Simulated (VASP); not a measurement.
# HfO2 (Fm-3m) in VASP: single point with LDA

Aim: the single point of HfO2 with LDA.

All numbers are computed with VASP 6.6.1; they aren't measurements. Logs are shortened: lines on timing, memory, paths and dates and some standing lists are left out, and cuts for length are marked.

## Step 1: The cell of the first run

It takes space group Fm-3m (No. 225, cubic). The conventional cell has a = 5.002 Å, b = 5.002 Å, c = 5.002 Å, α = 90.00°, β = 90.00°, γ = 90.00°. Within 2.9 Å of Hf (site symmetry m-3m) lie 8 O at 2.17 Å. O (site symmetry -43m) has 4 Hf at 2.17 Å and 6 O at 2.50 Å within 2.9 Å.

## Step 2: Single point, LDA

Contents of INCAR:

```
PREC     = Accurate       # precision mode
ENCUT    = 600            # plane-wave cutoff, eV
EDIFF    = 1E-6           # SCF threshold, eV
ISMEAR   = 0              # smearing method
SIGMA    = 0.02           # smearing width, eV
LREAL    = F              # projectors in reciprocal space
LASPH    = T              # aspherical terms in the spheres
NELM     = 120            # most SCF steps
ALGO     = Normal         # electronic algorithm
ISIF     = 2              # what is computed and relaxed
LWAVE    = F              # write WAVECAR
LCHARG   = T              # write CHGCAR
GGA      = CA             # functional
LELF     = T              # ELF
LVHAR    = T            
NBANDS   = 18             # bands
GGA_COMPAT= F
```

Contents of KPOINTS:

```
Automatic mesh
0
Gamma
  8 8 8
```

Contents of POSCAR:

```
HfO2
1.0
    0.0000000000      2.5008846591      2.5008846591
    2.5008846591      0.0000000000      2.5008846591
    2.5008846591      2.5008846591      0.0000000000
Hf O
1 2
Direct
    0.0000000000      0.0000000000      0.0000000000
    0.2500000000      0.2500000000      0.2500000000
    0.7500000000      0.7500000000      0.7500000000
```

Potentials or basis: VASP PAW LDA potentials, release 64 (Hf_pv, O).

Run with:

```bash
$ cat potpaw_LDA.64/Hf_pv/POTCAR potpaw_LDA.64/O/POTCAR > POTCAR
$ mpirun -np 1 vasp_std > vasp.out
```

OUTCAR:

```text
PREC = Accurate
   ENCUT = 600
   EDIFF = 1E-6
   ISMEAR = 0
   LREAL = F
   LASPH = T
   NELM = 120
   ISIF = 2
   GGA = CA

 ion  position               nearest neighbor table
   1  0.000  0.000  0.000-   3 2.17   2 2.17   3 2.17   2 2.17   3 2.17   3 2.17   2 2.17   2 2.17

   2  0.250  0.250  0.250-   1 2.17   1 2.17   1 2.17   1 2.17
   3  0.750  0.750  0.750-   1 2.17   1 2.17   1 2.17   1 2.17

  LATTYP: Found a face centered cubic cell.
 ALAT       =     5.0017693182

  Lattice vectors:

 A1 = (   0.0000000000,   2.5008846591,   2.5008846591)
 A2 = (   2.5008846591,   0.0000000000,   2.5008846591)
 A3 = (   2.5008846591,   2.5008846591,   0.0000000000)

Analysis of symmetry for initial positions (statically):
=====================================================================
 Subroutine PRICEL returns:
 Original cell was already a primitive cell.

 Routine SETGRP: Setting up the symmetry group for a
 face centered cubic supercell.

 Subroutine GETGRP returns: Found 48 space group operations
 (whereof 48 operations were pure point group operations)
 out of a pool of 48 trial point group operations.

The static configuration has the point symmetry O_h .

Analysis of symmetry for dynamics (positions and initial velocities):
=====================================================================
 Subroutine PRICEL returns:
 Original cell was already a primitive cell.

 Routine SETGRP: Setting up the symmetry group for a
 face centered cubic supercell.

 Subroutine GETGRP returns: Found 48 space group operations
 (whereof 48 operations were pure point group operations)
 out of a pool of 48 trial point group operations.

The dynamic configuration has the point symmetry O_h .

 Subroutine INISYM returns: Found 48 space group operations
 (whereof 48 operations are pure point group operations),
 and found     1 'primitive' translations

----------------------------------------------------------------------------------------

                                     Primitive cell

  volume of cell :      31.2832

  direct lattice vectors                    reciprocal lattice vectors
     0.000000000  2.500884659  2.500884659    -0.199929252  0.199929252  0.199929252
     2.500884659  0.000000000  2.500884659     0.199929252 -0.199929252  0.199929252
     2.500884659  2.500884659  0.000000000     0.199929252  0.199929252 -0.199929252

  length of vectors
     3.536785003  3.536785003  3.536785003     0.346287623  0.346287623  0.346287623

  position of ions in fractional coordinates (direct lattice)
     0.000000000  0.000000000  0.000000000
     0.250000000  0.250000000  0.250000000
     0.750000000  0.750000000  0.750000000

  ion indices of the primitive-cell ions
   primitive index   ion index
                 1           1
                 2           2
                 3           3

----------------------------------------------------------------------------------------

 KPOINTS: Automatic mesh

Automatic generation of k-mesh.
 Grid dimensions read from file:
 generate k-points for:    8    8    8

 Generating k-lattice:

  Cartesian coordinates                     Fractional coordinates (reciprocal lattice)
    -0.024991157  0.024991157  0.024991157     0.125000000  0.000000000  0.000000000
     0.024991157 -0.024991157  0.024991157     0.000000000  0.125000000  0.000000000
     0.024991157  0.024991157 -0.024991157     0.000000000  0.000000000  0.125000000

  Length of vectors
     0.043285953  0.043285953  0.043285953

  Shift w.r.t. Gamma in fractional coordinates (k-lattice)
     0.000000000  0.000000000  0.000000000

 Subroutine IBZKPT returns following result:
 ===========================================

 Found     29 irreducible k-points:

 Following reciprocal coordinates:
            Coordinates               Weight
  0.000000  0.000000  0.000000      1.000000
  0.125000  0.000000  0.000000      8.000000
  0.250000  0.000000  0.000000      8.000000
  0.375000  0.000000  0.000000      8.000000
  0.500000  0.000000  0.000000      4.000000
  0.125000  0.125000  0.000000      6.000000
[... 16 lines left out ...]
  0.500000  0.250000  0.125000     48.000000
 -0.375000  0.250000  0.125000     24.000000
 [... further k-points ...]
   k-points           NKPTS =     29   k-points in BZ     NKDIM =     29   number of bands    NBANDS=     18
   number of dos      NEDOS =    301   number of ions     NIONS =      3
   total plane-waves  NPLWV =  21952
   dimension x,y,z NGX =    28 NGY =   28 NGZ =   28
   dimension x,y,z NGXF=    56 NGYF=   56 NGZF=   56
   ions per type =               1   2
   NGX,Y,Z   is equivalent  to a cutoff of  13.16, 13.16, 13.16 a.u.
   NGXF,Y,Z  is equivalent  to a cutoff of  26.32, 26.32, 26.32 a.u.
 SYSTEM =  unknown system
   PREC   = accura    normal or accurate (medium, high low for compatibility)
   ISTART =      0    job   : 0-new  1-cont  2-samecut
   ICHARG =      2    charge: 1-file 2-atom 10-const
   ISPIN  =      1    spin polarized calculation?
   LNONCOLLINEAR =      F non collinear calculations
   LSORBIT =      F    spin-orbit coupling
   LASPH  =      T    aspherical Exc in radial PAW
   ENCUT  =  600.0 eV  44.10 Ry    6.64 a.u.   7.06  7.06  7.06*2*pi/ulx,y,z
   NELM   =    120;   NELMIN=  2; NELMDL= -5     # of ELM steps
   EDIFF  = 0.1E-05   stopping-criterion for ELM
   LREAL  =      F    real-space projection
   EDIFFG = 0.1E-04   stopping-criterion for IOM
   NSW    =      0    number of steps for IOM
   IBRION =     -1    ionic relax: 0-MD 1-quasi-New 2-CG
   NFREE  =      0    steps in history (QN), initial steepest desc. (CG)
   ISIF   =      2    stress and relaxation
   ISYM   =      2    0-nonsym 1-usesym 2-fastsym
   POTIM  = 0.5000    time-step for ionic-motion
   TEBEG  =    0.0;   TEEND  =   0.0 temperature during run
   PSTRESS=    0.0 pullay stress
   NELECT =      22.0000    total number of electrons
   NUPDOWN=      -1.0000    fix difference up-down
   EMIN   =  10.00;   EMAX   =-10.00  energy-range for DOS
   EFERMI =   0.00;   METHOD = LEGACY
   ISMEAR =     0;   SIGMA  =   0.02  broadening in eV -4-tet -1-fermi 0-gaus
   EFERMI_NEDOS =   21; number of points for ismear=-14 and -15
   IALGO  =     38    algorithm
   IMIX   =      4    mixing-type and parameters
     AMIX     =   0.40;   BMIX     =  1.00
     AMIX_MAG =   1.60;   BMIX_MAG =  1.00
  volume/ion in A,a.u.               =      10.43        70.37
  Fermi-wavevector in a.u.,A,eV,Ry     =   1.455835  2.751129 28.836931  2.119455
  Thomas-Fermi vector in A             =   2.572823
   LORBIT       =      0    0 simple, 1 ext, 2 COOP (PROOUT), +10 PAW based schemes
   GGA     = CA    functional components
   LHFCALC =     F    Hartree Fock is set to
   AEXX    =    0.0000 exact exchange contribution
   IVDW    =     0    specifies the selected vdW correction
   LEPSILON=     F    determine dielectric tensor
   LRPA    =     F    only Hartree local field effects (RPA)
 non-spin polarized calculation
 Gauss-broadening in eV      SIGMA  =   0.02
  energy-cutoff  :      600.00
  volume of cell :       31.28
 maximum number of plane-waves:      1056
   NGX = 15   NGY = 15   NGZ = 15

 number of electron      22.0000000 magnetization

 Free energy of the ion-electron system (eV)
  ---------------------------------------------------
  ext. energy  EPLUGINS =         0.00000000
  ---------------------------------------------------
  free energy    TOTEN  =       -33.07377637 eV

  energy without entropy =      -33.07377637  energy(sigma->0) =      -33.07377637

 E-fermi :   4.5950     XC(G=0): -12.5262

 val. band max:        4.4136080570   @ k =   0.5000   0.5000   0.0000
 cond. band min:       8.1159596626   @ k =   0.5000   0.5000   0.0000
 fundamental gap:      3.7023516056
 Fermi energy:         4.5950287830

 k-point     1 :       0.0000    0.0000    0.0000
  band No.  band energies     occupation
      1     -24.8993      2.00000
      2     -24.8993      2.00000
      3     -24.8993      2.00000
      4     -14.3195      2.00000
      5     -10.9473      2.00000
      6      -1.2501      2.00000
[... 10 lines left out ...]
     17      15.2999      0.00000
     18      17.2680      0.00000

 k-point     2 :       0.1250    0.0000    0.0000
  band No.  band energies     occupation
      1     -24.9848      2.00000
      2     -24.9085      2.00000
      3     -24.9085      2.00000
      4     -14.0810      2.00000
      5     -11.1460      2.00000
      6      -1.0897      2.00000
[... 10 lines left out ...]
     17      15.0019      0.00000
     18      17.2501      0.00000

 k-point     3 :       0.2500    0.0000    0.0000
  band No.  band energies     occupation
      1     -25.1813      2.00000
      2     -24.9305      2.00000
      3     -24.9305      2.00000
      4     -13.5252      2.00000
      5     -11.5287      2.00000
      6      -0.6980      2.00000
[... 10 lines left out ...]
     17      14.4813      0.00000
     18      17.1677      0.00000

 k-point     4 :       0.3750    0.0000    0.0000
  band No.  band energies     occupation
      1     -25.3656      2.00000
      2     -24.9523      2.00000
      3     -24.9523      2.00000
      4     -13.0819      2.00000
      5     -11.6998      2.00000
      6      -0.3192      2.00000
[... 10 lines left out ...]
     17      14.2080      0.00000
     18      16.9062      0.00000

 k-point     5 :       0.5000    0.0000    0.0000
  band No.  band energies     occupation
      1     -25.4388      2.00000
      2     -24.9613      2.00000
      3     -24.9613      2.00000
      4     -12.9838      2.00000
      5     -11.6563      2.00000
      6      -0.1780      2.00000
[... 10 lines left out ...]
     17      14.1678      0.00000
     18      17.1567      0.00000

 k-point     6 :       0.1250    0.1250    0.0000
  band No.  band energies     occupation
      1     -24.9919      2.00000
      2     -24.9221      2.00000
      3     -24.9221      2.00000
      4     -13.9963      2.00000
      5     -11.2138      2.00000
      6      -1.0612      2.00000
[... 10 lines left out ...]
     17      14.9561      0.00000
     18      17.2455      0.00000

 k-point     7 :       0.2500    0.1250    0.0000
  band No.  band energies     occupation
      1     -25.1371      2.00000
      2     -24.9473      2.00000
      3     -24.9460      2.00000
      4     -13.5256      2.00000
      5     -11.5422      2.00000
      6      -0.7593      2.00000
[... 10 lines left out ...]
     17      14.5841      0.00000
     18      17.2339      0.00000

 k-point     8 :       0.3750    0.1250    0.0000
  band No.  band energies     occupation
      1     -25.3093      2.00000
      2     -24.9832      2.00000
      3     -24.9691      2.00000
      4     -13.0057      2.00000
      5     -11.7928      2.00000
      6      -0.4338      2.00000
[... 10 lines left out ...]
     17      14.7487      0.00000
     18      17.1477      0.00000
[... 229 lines left out ...]
     17      16.7132      0.00000
     18      17.2512      0.00000

 k-point    20 :      -0.3750    0.3750    0.0000
  band No.  band energies     occupation
      1     -25.3564      2.00000
      2     -25.1869      2.00000
      3     -25.0237      2.00000
      4     -12.3148      2.00000
      5     -11.9483      2.00000
      6      -1.7161      2.00000
[... 10 lines left out ...]
     17      17.1162      0.00000
     18      17.2407      0.00000

 k-point    21 :       0.5000    0.5000    0.0000
  band No.  band energies     occupation
      1     -25.4677      2.00000
      2     -25.0535      2.00000
      3     -25.0535      2.00000
      4     -12.4160      2.00000
      5     -11.8205      2.00000
      6      -2.4302      2.00000
[... 10 lines left out ...]
     17      17.2391      0.00000
     18      18.0017      0.00000

 k-point    22 :       0.3750    0.2500    0.1250
  band No.  band energies     occupation
      1     -25.2402      2.00000
      2     -25.0203      2.00000
      3     -24.9588      2.00000
      4     -13.0362      2.00000
      5     -11.8229      2.00000
      6      -0.6758      2.00000
[... 10 lines left out ...]
     17      14.5587      0.00000
     18      17.2334      0.00000

 k-point    23 :       0.5000    0.2500    0.1250
  band No.  band energies     occupation
      1     -25.3303      2.00000
      2     -25.0895      2.00000
      3     -24.9838      2.00000
      4     -12.6221      2.00000
      5     -11.9576      2.00000
      6      -0.6888      2.00000
[... 10 lines left out ...]
     17      15.3470      0.00000
     18      17.2227      0.00000

 k-point    24 :      -0.3750    0.2500    0.1250
  band No.  band energies     occupation
      1     -25.3654      2.00000
      2     -25.1171      2.00000
      3     -24.9962      2.00000
      4     -12.5544      2.00000
      5     -11.8875      2.00000
      6      -0.6922      2.00000
[... 10 lines left out ...]
     17      15.4352      0.00000
     18      17.2191      0.00000

 [... further k-points ...]
[... 5 lines left out ...]
  --------------------------------------------------------------------------------------
  -------------------------------------------------------------------------------------
  Total       -0.7103047     -0.7103047     -0.7103047      0.0000000     -0.0000000      0.0000000
  in kB      -36.3784598    -36.3784598    -36.3784598      0.0000000     -0.0000000      0.0000000
  external PRESSURE =     -36.3784598 kB  Pullay stress =       0.0000000 kB

 VOLUME and BASIS-vectors are now :
 -----------------------------------------------------------------------------
  energy-cutoff  :      600.00
  volume of cell :       31.28
      direct lattice vectors                 reciprocal lattice vectors
     0.000000000  2.500884659  2.500884659    -0.199929252  0.199929252  0.199929252
     2.500884659  0.000000000  2.500884659     0.199929252 -0.199929252  0.199929252
     2.500884659  2.500884659  0.000000000     0.199929252  0.199929252 -0.199929252

 POSITION                                       TOTAL-FORCE (eV/Angst)
 -----------------------------------------------------------------------------------
      0.00000      0.00000      0.00000         0.000000     -0.000000     -0.000000
      1.25044      1.25044      1.25044         0.000000      0.000000      0.000000
      3.75133      3.75133      3.75133        -0.000000     -0.000000     -0.000000
 -----------------------------------------------------------------------------------
    total drift:                                0.000000      0.000000      0.000000

  FREE ENERGIE OF THE ION-ELECTRON SYSTEM (eV)
  ---------------------------------------------------
  free  energy   TOTEN  =       -33.0737763653 eV

  energy  without entropy=      -33.0737763653  energy(sigma->0) =      -33.07377637
```

Run time: 8.3 s. Hardware: 1 thread of Intel Xeon 8481C, shared host; peak memory 0.15 GiB.

What came out:

```yaml
Free_energy: -33.0738 eV
Pressure: -3.6 GPa
Band_gap_on_the_k_mesh: 3.70 eV
```

Levels at points of the mesh, in eV from the valence-band top:
```tsv
k point	band 8	band 9	band 10	band 11	band 12	band 13	band 14	band 15
(0.00, 0.00, 0.00)	-5.66	-0.63	-0.63	-0.63	3.78	3.78	6.02	10.89
(0.50, 0.00, 0.00)	-3.13	-2.85	-1.88	-1.88	4.57	4.57	7.33	8.93
(0.50, 0.50, 0.00)	-3.57	-1.62	-1.62	0.00	3.70	5.54	6.97	8.45
```

Caveat: the cell stands under tension; spin-orbit coupling is left out, which moves the levels of the heavy elements. A k mesh can miss the band edges.
